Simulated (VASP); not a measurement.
**InP: single point with PBE**

Crystal: InP.

```xyz
2
Lattice="0.0000 2.9671 2.9671 2.9671 0.0000 2.9671 2.9671 2.9671 0.0000" Properties=species:S:1:pos:R:3 pbc="T T T"
In    0.0000    0.0000    0.0000
P     1.4420    1.5073    1.5488
```

```json
{
  "Program": "VASP 6.6.1",
  "Task": "single point",
  "Functional": "PBE",
  "Potentials or basis": "VASP PAW PBE potentials, release 64 (In_d, P)",
  "Cutoff": "500 eV",
  "k mesh": "1 × 1 × 1, shifted",
  "Occupations": "gaussian, width 0.01 eV",
  "Spin": "no spin polarisation"
}
```

```json
{
  "Pressure": "4.4 GPa",
  "Largest force": "0.801 eV/Å",
  "Band gap on the k mesh": "1.94 eV, indirect (least direct gap 1.97 eV)"
}
```

Forces on the atoms (eV/Å):
```
In  -0.420  0.287  0.618
P    0.420 -0.287 -0.618
```

Stress tensor (GPa, compression positive):
```
 4.45 -1.65 -0.75
-1.65  4.50  1.11
-0.75  1.11  4.36
```

Levels at points of the mesh, in eV from the valence-band top:
```csv
k point,band 7,band 8,band 9,band 10,band 11,band 12
"(0.50, 0.50, 0.50)",-4.84,-0.33,-0.01,1.98,5.09,5.57
"(0.50, 0.00, 0.00)",-5.17,-0.22,-0.10,2.18,5.36,5.54
"(0.00, 0.00, 0.50)",-4.78,-0.31,-0.03,1.94,5.10,5.52
"(0.00, 0.50, 0.00)",-4.93,-0.33,0.00,2.03,5.11,5.62
```

It took 12 s on 1 thread of AMD EPYC 7R13, on a shared host, peak memory 0.14 GiB.

Caveat: the k points lie up to 1.83 Å⁻¹ apart; spin-orbit coupling is left out, which moves the levels of the heavy elements. A k mesh can miss the band edges.
